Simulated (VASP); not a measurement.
# TePt: single point with r2SCAN

Crystal: TePt.

```
CELL_PARAMETERS angstrom
4.57349 0.00000 0.00000
-2.28674 3.96076 0.00000
0.00000 0.00000 5.44600
ATOMIC_POSITIONS crystal
Te 0.33333 0.66667 0.25000
Te 0.66667 0.33333 0.75000
Pt 0.00000 0.00000 0.00000
Pt 0.00000 0.00000 0.50000
```

This cell differs from its parent crystal: strain +0.1125 x Voigt [1, 1, 0, 0, 0, 0].

```
Program                : VASP 6.6.1
Task                   : single point
Functional             : r2SCAN
Potentials or basis    : VASP PAW PBE potentials, release 64 (Te, Pt)
Cutoff                 : 520 eV
k mesh                 : 12 × 12 × 10
Occupations            : gaussian, width 0.15 eV
Spin                   : no spin polarisation
Dipole correction      : no
Further INCAR settings : ALGO = Normal; EDIFF = 1e-06; NBANDS = 24
```

```json
{"Pressure": "-10.3 GPa", "Band gap on the k mesh": "zero (bands 16 and 17 overlap by 1.59 eV)"}
```

Stress tensor (GPa, compression positive):
```
-13.55   0.00   0.00
  0.00 -13.55   0.00
  0.00   0.00  -3.67
```

Levels at points of the mesh, in eV from the Fermi level:
| k point | band 14 | band 15 | band 16 | band 17 | band 18 | band 19 |
| --- | --- | --- | --- | --- | --- | --- |
| (0.00, 0.00, 0.00) | -1.16 | 0.28 | 0.74 | 1.09 | 1.58 | 1.58 |
| (0.50, 0.00, 0.00) | -1.82 | -1.25 | -1.16 | 1.34 | 2.05 | 3.34 |
| (0.00, 0.00, 0.50) | -2.45 | 0.79 | 0.79 | 0.79 | 0.79 | 3.10 |
| (0.50, 0.00, 0.50) | -2.46 | -0.34 | -0.34 | 0.10 | 0.10 | 2.86 |

Run time: 6.6 min on 1 thread of Intel(R) Xeon(R) 6975P-C (Granite Rapids) (shared host), peak memory 0.41 GiB.

Caveat: the cell differs from its parent crystal (strain +0.1125 x Voigt [1, 1, 0, 0, 0, 0]); the stress differs along the axes, from -14 to -4 GPa; the PAW data sets were made with another functional, which shifts forces and pressure a little; spin-orbit coupling is left out, which moves the levels of the heavy elements.
